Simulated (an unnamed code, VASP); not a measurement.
One calculation of NaZr3, two programs

```
Na Zr
1.0
     6.42691    0.00000    0.00000
    -3.21346    5.56587    0.00000
     0.00000    0.00000    5.31047
Na Zr
2 6
Direct
  0.33333 0.66667 0.25000
  0.66667 0.33333 0.75000
  0.83858 0.67717 0.25000
  0.16142 0.83858 0.75000
  0.32283 0.16142 0.25000
  0.16142 0.32283 0.75000
  0.83858 0.16142 0.25000
  0.67717 0.83858 0.75000
```

Alike in both runs: functional PBE; k mesh 3 × 3 × 4; occupations gaussian, width 0.1 eV; no spin polarisation.

The unnamed code relaxed the structure, and its values are those at the end. VASP's run is a single point on that final structure, the one shown.

|  | VASP | unnamed code |
| --- | --- | --- |
| version | VASP 6.6.1 | unnamed code |
| potentials or method | VASP PAW PBE potentials, release 64 (Na_pv, Zr_sv) | scalar-relativistic, plane waves, PAW |
| plane-wave cutoff (eV) | 520 | 420 |
| valence electrons in the cell | 86 | 90 |

```csv
,VASP,unnamed code,unnamed code less VASP
gap on the k mesh at the Fermi level (eV),none,none,-
pressure (GPa),0.2,0.1,-0.02
```

A gap of «none» marks a metal or a gap that the smearing closes. The functional is the same, so the differences come from potentials, cutoffs and numerics. VASP's potentials hold 86 valence electrons a cell and the unnamed code's 90, so a difference there can come from the potentials and not from the codes.

The k mesh is coarse, so the values compare programs but aren't converged.

How long it took:

- unnamed code: 33 s of wall time on 1 thread of an Arm Neoverse V2, started by `dft run input.yaml --threads 1 --pin off --max-ram 2560MiB --backend cpu --events-out ev --progress --plain --runs-dir out`.

Each time is that of a single run on a shared host, so it is rough. The unnamed code's time covers its whole relaxation, of 8 steps. The unnamed code was a development build.
